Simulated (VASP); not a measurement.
# Al14InN16 (a cell with a defect) in VASP: a series of runs, part 2 of 3

VASP 6.6.1. The steps go on from the part before.

## 3. Single point, PBE

Contents of INCAR:

```
PREC     = Accurate       # precision mode
ENCUT    = 520            # plane-wave cutoff, eV
EDIFF    = 1E-6           # SCF threshold, eV
ISMEAR   = -1             # smearing method
SIGMA    = 0.01           # smearing width, eV
LREAL    = Auto         
LASPH    = T              # aspherical terms in the spheres
NELM     = 120            # most SCF steps
ALGO     = Normal         # electronic algorithm
ISIF     = 2              # what is computed and relaxed
LWAVE    = F              # write WAVECAR
LCHARG   = F              # write CHGCAR
GGA      = PE             # functional
NELECT   = 138.0        
NBANDS   = 88             # bands
GGA_COMPAT= F
```

Contents of KPOINTS:

```
Automatic mesh
0
Gamma
  1 1 1
  0.25 0.25 0.25
```

Contents of POSCAR:

```
Al14InN16
1.0
    6.2595139100      0.0000000600      0.0000000000
   -3.1297570100      5.4208980300      0.0000000000
    0.0000000000      0.0000000000     10.0348065900
In N Al
1 16 14
Direct
    0.2932867962      0.2069786180      0.3007207935
    0.3571452307      0.1427186002      0.4917561645
    0.1405771992      0.3595374753      0.1751513578
    0.3300305998      0.1699947085      0.9394359438
    0.1672189338      0.3333307470      0.7132812113
    0.3512282253      0.6673661742      0.4279866245
    0.1535290753      0.8402353200      0.1901690863
    0.3324342836      0.6799310667      0.9415305532
    0.1640067689      0.8143432999      0.6926566982
    0.8323462539      0.1487176010      0.4279553334
    0.6596619917      0.3464158429      0.1902479119
    0.8205474499      0.1678961577      0.9415071347
    0.6854576450      0.3358454538      0.6926683576
    0.8415630314      0.6585052753      0.4407676382
    0.6622381325      0.8379659487      0.1845548276
    0.8289135058      0.6708628220      0.9399501540
    0.6711278889      0.8291539400      0.6898806607
    0.3314154385      0.1683477489      0.6930157485
    0.1644540075      0.3357976815      0.9872949629
    0.3261265023      0.6841698479      0.2473603231
    0.1761848923      0.7980417572      0.5025272739
    0.3345064689      0.6594649005      0.7514768653
    0.1678059281      0.8483752995      1.0014003668
    0.8161134982      0.1742080271      0.2473447772
    0.7018682452      0.3238861805      0.5025561733
    0.8409434692      0.1659254508      0.7514176713
    0.6517522515      0.3322600704      1.0013935904
    0.8285721799      0.6714291489      0.2498452738
    0.6713990568      0.8287696863      0.4937966622
    0.8362173424      0.6637569882      0.7509644488
    0.6632124984      0.8371933829      0.9988405766
```

Potentials or basis: VASP PAW PBE potentials, release 64 (In_d, N, Al).

The run is started by

```
cat potpaw_PBE.64/In_d/POTCAR potpaw_PBE.64/N/POTCAR potpaw_PBE.64/Al/POTCAR > POTCAR
mpirun -np 1 vasp_std > vasp.out
```

OUTCAR:

```text
PREC = Accurate
   ENCUT = 520
   EDIFF = 1E-6
   ISMEAR = -1
   LREAL = Auto
   LASPH = T
   NELM = 120
   ISIF = 2
   GGA = PE
   NELECT = 138.0

 ion  position               nearest neighbor table
   1  0.293  0.207  0.301-   2 2.04   3 2.08  11 2.29   7 2.29  20 2.94  24 2.94  25 3.05  21 3.05
                            28 3.19  28 3.20  24 3.42  20 3.42  19 3.44  27 3.59  23 3.59
   2  0.357  0.143  0.492-  21 1.87  25 1.87  18 2.04   1 2.04
   3  0.141  0.360  0.175-  19 1.90  24 1.91  20 1.91   1 2.08
   4  0.330  0.170  0.939-  23 1.85  27 1.85  19 1.86  18 2.47
   5  0.167  0.333  0.713-  18 1.80  22 1.81  26 1.81
   6  0.351  0.667  0.428-  21 1.82  20 1.83  29 1.86
   7  0.154  0.840  0.190-  28 1.86  20 1.87  23 1.90   1 2.29
   8  0.332  0.680  0.942-  31 1.88  23 1.90  22 1.91  19 1.92
   9  0.164  0.814  0.693-  22 1.86  30 1.87  21 1.91  18 1.92
  10  0.832  0.149  0.428-  25 1.82  24 1.83  29 1.86
  11  0.660  0.346  0.190-  28 1.86  24 1.87  27 1.90   1 2.29
  12  0.821  0.168  0.942-  31 1.88  27 1.90  26 1.91  19 1.92
  13  0.685  0.336  0.693-  26 1.86  30 1.87  25 1.91  18 1.92
  14  0.842  0.659  0.441-  29 1.92  28 1.92  25 1.92  21 1.92
  15  0.662  0.838  0.185-  31 1.86  28 1.92  20 1.93  24 1.93
  16  0.829  0.671  0.940-  31 1.89  30 1.90  27 1.94  23 1.94
  17  0.671  0.829  0.690-  30 1.89  22 1.93  26 1.93  29 1.97
  18  0.331  0.168  0.693-   5 1.80   9 1.92  13 1.92   2 2.04   4 2.47  21 2.78  25 2.78  26 3.12
                            22 3.12  30 3.18  30 3.18  22 3.25  26 3.25
  19  0.164  0.336  0.987-   4 1.86   3 1.90  12 1.92   8 1.92  26 2.95  22 2.95  27 3.06  23 3.06
                            31 3.13  31 3.13  23 3.20  27 3.20  24 3.22  20 3.22   1 3.44
  20  0.326  0.684  0.247-   6 1.83   7 1.87   3 1.91  15 1.93  21 2.94   1 2.94  23 3.02  24 3.07
                            28 3.08  31 3.09  29 3.11  28 3.19  24 3.19  19 3.22   1 3.42
  21  0.176  0.798  0.503-   6 1.82   2 1.87   9 1.91  14 1.92  18 2.78  20 2.94  25 2.97  22 2.97
                            29 3.01   1 3.05  30 3.11  28 3.17  29 3.26  25 3.29
  22  0.335  0.659  0.751-   5 1.81   9 1.86   8 1.91  17 1.93  19 2.95  21 2.97  31 3.06  26 3.09
                            18 3.12  30 3.13  30 3.13  23 3.16  29 3.17  26 3.17  18 3.25
  23  0.168  0.848  0.001-   4 1.85   7 1.90   8 1.90  16 1.94  20 3.02  27 3.03  19 3.06  30 3.09
                            28 3.10  31 3.12  31 3.14  22 3.16  19 3.20  27 3.23   1 3.59
  24  0.816  0.174  0.247-  10 1.83  11 1.87   3 1.91  15 1.93  25 2.94   1 2.94  27 3.02  20 3.07
                            28 3.07  31 3.09  29 3.11  28 3.19  20 3.19  19 3.22   1 3.42
  25  0.702  0.324  0.503-  10 1.82   2 1.87  13 1.91  14 1.92  18 2.78  24 2.94  21 2.97  26 2.97
                            29 3.01   1 3.05  30 3.11  28 3.17  29 3.26  21 3.29
  26  0.841  0.166  0.751-   5 1.81  13 1.86  12 1.91  17 1.93  19 2.95  25 2.97  31 3.06  22 3.09
                            18 3.12  30 3.13  30 3.13  27 3.16  29 3.17  22 3.17  18 3.25
  27  0.652  0.332  0.001-   4 1.85  11 1.90  12 1.90  16 1.94  24 3.02  23 3.03  19 3.06  30 3.09
                            28 3.10  31 3.13  31 3.14  26 3.16  19 3.20  23 3.23   1 3.59
  28  0.829  0.671  0.250-   7 1.86  11 1.86  15 1.92  14 1.92  29 2.98  24 3.07  20 3.08  31 3.09
                            27 3.10  23 3.10  25 3.17  21 3.17  20 3.19  24 3.19   1 3.19   1 3.20
  29  0.671  0.829  0.494-  10 1.86   6 1.86  14 1.92  17 1.97  28 2.98  21 3.01  25 3.01  20 3.11
                            24 3.11  30 3.14  22 3.17  26 3.17  25 3.26  21 3.26
  30  0.836  0.664  0.751-   9 1.87  13 1.87  17 1.89  16 1.90  27 3.09  23 3.09  25 3.11  21 3.11
                            31 3.12  22 3.13  26 3.13  26 3.13  22 3.13  29 3.14  18 3.18  18 3.18
  31  0.663  0.837  0.999-  15 1.86  12 1.88   8 1.88  16 1.89  22 3.06  26 3.06  24 3.09  28 3.09
                            20 3.09  30 3.12  23 3.12  27 3.13  19 3.13  19 3.13  27 3.14  23 3.14

  LATTYP: Found a hexagonal cell.
 ALAT       =     6.2595139100
 C/A-ratio  =     1.6031287308

  Lattice vectors:

 A1 = (   6.2595139100,   0.0000000600,   0.0000000000)
 A2 = (  -3.1297570100,   5.4208980300,   0.0000000000)
 A3 = (   0.0000000000,   0.0000000000,  10.0348065900)

Analysis of symmetry for initial positions (statically):
=====================================================================
 Subroutine PRICEL returns:
 Original cell was already a primitive cell.

[... 158 lines left out ...]
   ENCUT  =  520.0 eV  38.22 Ry    6.18 a.u.  11.64 11.64 18.66*2*pi/ulx,y,z
   NELM   =    120;   NELMIN=  2; NELMDL= -5     # of ELM steps
   EDIFF  = 0.1E-05   stopping-criterion for ELM
   LREAL  =      T    real-space projection
   EDIFFG = 0.1E-04   stopping-criterion for IOM
   NSW    =      0    number of steps for IOM
   IBRION =     -1    ionic relax: 0-MD 1-quasi-New 2-CG
   NFREE  =      0    steps in history (QN), initial steepest desc. (CG)
   ISIF   =      2    stress and relaxation
   ISYM   =      2    0-nonsym 1-usesym 2-fastsym
   POTIM  = 0.5000    time-step for ionic-motion
   TEBEG  =    0.0;   TEEND  =   0.0 temperature during run
   PSTRESS=    0.0 pullay stress
   NELECT =     138.0000    total number of electrons
   NUPDOWN=      -1.0000    fix difference up-down
   EMIN   =  10.00;   EMAX   =-10.00  energy-range for DOS
   EFERMI =   0.00;   METHOD = LEGACY
   ISMEAR =    -1;   SIGMA  =   0.01  broadening in eV -4-tet -1-fermi 0-gaus
   EFERMI_NEDOS =   21; number of points for ismear=-14 and -15
   IALGO  =     38    algorithm
   IMIX   =      4    mixing-type and parameters
     AMIX     =   0.40;   BMIX     =  1.00
     AMIX_MAG =   1.60;   BMIX_MAG =  1.00
  volume/ion in A,a.u.               =      10.98        74.12
  Fermi-wavevector in a.u.,A,eV,Ry     =   1.211512  2.289425 19.970092  1.467760
  Thomas-Fermi vector in A             =   2.347025
   LORBIT       =      0    0 simple, 1 ext, 2 COOP (PROOUT), +10 PAW based schemes
   GGA     = PE    functional components
   LHFCALC =     F    Hartree Fock is set to
   AEXX    =    0.0000 exact exchange contribution
   IVDW    =     0    specifies the selected vdW correction
   LEPSILON=     F    determine dielectric tensor
   LRPA    =     F    only Hartree local field effects (RPA)
 non-spin polarized calculation
  energy-cutoff  :      520.00
  volume of cell :      340.50
 maximum number of plane-waves:      9148
 NGX is ok and might be reduce to    48
   NGX = 23   NGY = 23   NGZ = 37

 number of electron     137.9999997 magnetization

 Free energy of the ion-electron system (eV)
  ---------------------------------------------------
  ext. energy  EPLUGINS =         0.00000000
  ---------------------------------------------------
  free energy    TOTEN  =      -203.17272472 eV

  energy without entropy =     -203.17272472  energy(sigma->0) =     -203.17272472

 E-fermi :   7.0493     XC(G=0): -10.9025

 val. band max:        6.7724988341   @ k =   0.2500   0.5000   0.2500
 cond. band min:      10.3815955075   @ k =  -0.2500  -0.2500   0.2500
 fundamental gap:      3.6090966733
 Fermi energy:         7.0492889737

 k-point     1 :       0.2500    0.2500    0.2500
  band No.  band energies     occupation
      1      -9.0152      2.00000
      2      -8.7146      2.00000
      3      -8.4806      2.00000
      4      -8.4068      2.00000
      5      -8.0835      2.00000
      6      -8.0149      2.00000
[... 493 lines left out ...]
     80      12.7070      0.00000
     81      12.9919      0.00000
 [bands above 81 left out]

------------------------ aborting loop because EDIFF is reached ----------------------------------------

  FORCE on cell =-STRESS in cart. coord.  units (eV):
  Direction    XX          YY          ZZ          XY          YZ          ZX
  --------------------------------------------------------------------------------------
  -------------------------------------------------------------------------------------
  Total       35.9088003     36.0514573     41.6341180      0.1192479     -3.3369865      5.7523733
  in kB      168.9626149    169.6338626    195.9021019      0.5611004    -15.7016098     27.0667921
  external PRESSURE =     178.1661931 kB  Pullay stress =       0.0000000 kB

 VOLUME and BASIS-vectors are now :
 -----------------------------------------------------------------------------
  energy-cutoff  :      520.00
  volume of cell :      340.50
      direct lattice vectors                 reciprocal lattice vectors
     6.259513910  0.000000060  0.000000000     0.159756813  0.092235641  0.000000000
    -3.129757010  5.420898030  0.000000000    -0.000000002  0.184471279  0.000000000
     0.000000000  0.000000000 10.034806590     0.000000000  0.000000000  0.099653141

 POSITION                                       TOTAL-FORCE (eV/Angst)
 -----------------------------------------------------------------------------------
      1.18804      1.12201      3.01768         0.428401     -0.257084     -0.458617
      1.78888      0.77366      4.93468         0.112295     -0.063013     -0.080019
     -0.24532      1.94902      1.75761        -0.278223      0.168120      0.130890
      1.53379      0.92152      9.42706         0.188920     -0.104336      0.150264
      0.00347      1.80695      7.15764        -0.292671      0.151050      0.154407
      0.10982      3.61772      4.29476         0.098416     -0.037375      0.144657
[... 23 lines left out ...]
      3.15692      3.59816      7.53578         0.100660     -0.064435      0.049465
      1.53118      4.53834     10.02317        -0.128952      0.064059     -0.003061
 -----------------------------------------------------------------------------------
    total drift:                                0.012823     -0.006340      0.012078

  FREE ENERGIE OF THE ION-ELECTRON SYSTEM (eV)
  ---------------------------------------------------
  free  energy   TOTEN  =      -203.1727247235 eV

  energy  without entropy=     -203.1727247235  energy(sigma->0) =     -203.17272472
```

Wall time 7 min (1 thread of Intel Xeon (Emerald Rapids), shared host); peak memory 0.49 GiB.

What came out:

| Property | Result |
| --- | --- |
| Free energy | -203.1727 eV |
| Largest force | 0.678 eV/Å |

Forces on the atoms (eV/Å):
```
In   0.428 -0.257 -0.459
N    0.112 -0.063 -0.080
N   -0.278  0.168  0.131
N    0.189 -0.104  0.150
N   -0.293  0.151  0.154
N    0.098 -0.037  0.145
N   -0.033  0.021 -0.022
N    0.179 -0.106 -0.016
N   -0.175  0.163 -0.022
N    0.088 -0.053  0.147
N   -0.030  0.026 -0.040
N    0.163 -0.105 -0.017
N   -0.221  0.082 -0.021
N    0.064 -0.040 -0.228
N   -0.078  0.046  0.112
N    0.176 -0.083  0.039
N   -0.194  0.116 -0.117
Al   0.078 -0.034 -0.150
Al  -0.134  0.086 -0.068
Al   0.109 -0.147  0.075
Al  -0.077  0.174  0.031
Al   0.097 -0.071 -0.006
Al  -0.119  0.068 -0.018
Al   0.180 -0.038  0.082
Al  -0.190 -0.026  0.030
Al   0.115 -0.054 -0.008
Al  -0.125  0.061 -0.015
Al   0.068 -0.033  0.097
Al  -0.172  0.090  0.046
Al   0.101 -0.064  0.049
Al  -0.129  0.064 -0.003
```

Levels at points of the mesh, in eV from the Fermi level:
```tsv
k point	band 65	band 66	band 67	band 68	band 69	band 70	band 71	band 72	band 73	band 74
(0.25, 0.25, 0.25)	-1.67	-1.53	-1.03	-0.62	-0.30	3.33	3.95	4.48	4.78	4.86
```

Caveat: the k points lie up to 0.58 Å⁻¹ apart; the cell carries a net charge on a neutralising background, which shifts energy and pressure; the cell is charged against a uniform background, so pressure and absolute levels hang on convention; spin-orbit coupling is left out, which moves the levels of the heavy elements.

[end of part 2 of 3]
